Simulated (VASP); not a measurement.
Write the native input for VASP 6.6.1 that does the following.

| Item | Value |
| --- | --- |
| Task | single point |
| Functional | r2SCAN |
| Potentials or basis | VASP PAW PBE potentials, release 64 (Si, W_sv) |
| Cutoff | 520 eV |
| k mesh | 14 × 14 × 14 |
| Occupations | gaussian, width 0.05 eV |
| Spin | no spin polarisation |
| Dipole correction | no |
| Further INCAR settings | ALGO = Normal; EDIFF = 1e-06; NBANDS = 18 |

Si2W:

```xyz
3
Lattice="-1.6058 1.6058 3.9021 1.6058 -1.6058 3.9021 1.6058 1.6058 -3.9021" Properties=species:S:1:pos:R:3 pbc="T T T"
Si    0.0000    0.0000    2.6131
Si    0.0000    0.0000    5.1910
W     0.0000    0.0000    0.0000
```

One way to write it, as run:

POSCAR

```
Si2W
1.0
   -1.6057705977      1.6057705977      3.9020519423
    1.6057705977     -1.6057705977      3.9020519423
    1.6057705977      1.6057705977     -3.9020519423
Si W
2 1
Direct
    0.3348428241      0.3348428241      0.0000000000
    0.6651571759      0.6651571759      0.0000000000
    0.0000000000      0.0000000000      0.0000000000
```

INCAR.step1

```
ALGO = Normal ; EDIFF = 1E-4
ENCUT = 520 ; GGA = PE
ISMEAR = 0 ; LASPH = True
LCHARG = False ; LREAL = False
LWAVE = True ; NBANDS = 18
NELM = 80 ; PREC = Accurate
SIGMA = 0.05
```

INCAR.step2

```
ALGO = Normal ; EDIFF = 1E-6
ENCUT = 520 ; ISIF = 2
ISMEAR = 0 ; ISTART = 1
LASPH = True ; LCHARG = True
LELF = True ; LMIXTAU = True
LREAL = False ; LVHAR = True
LWAVE = False ; METAGGA = R2SCAN
NBANDS = 18 ; NELM = 80
PREC = Accurate ; SIGMA = 0.05
```

KPOINTS

```
k-points
0
Gamma
  14 14 14
```

Potentials or basis: VASP PAW PBE potentials, release 64 (Si, W_sv).

The run is started by

```sh
$ cat potpaw_PBE.64/Si/POTCAR potpaw_PBE.64/W_sv/POTCAR > POTCAR
$ cp INCAR.step1 INCAR
$ mpirun -np 1 vasp_std > vasp.out
$ cp INCAR.step2 INCAR
$ mpirun -np 1 vasp_std > vasp.out
```

It gave:

```yaml
Pressure: 0.3 GPa
Largest_force: 0.006 eV/Å
Band_gap_on_the_k_mesh: zero (bands 11 and 12 overlap by 1.29 eV)
```

Caveat: the PAW data sets were made with another functional, which shifts forces and pressure a little; spin-orbit coupling is left out, which moves the levels of the heavy elements.

It took 9.8 min on 1 thread of Intel(R) Xeon(R) Platinum 8488C (Sapphire Rapids) (shared host), peak memory 0.33 GiB.
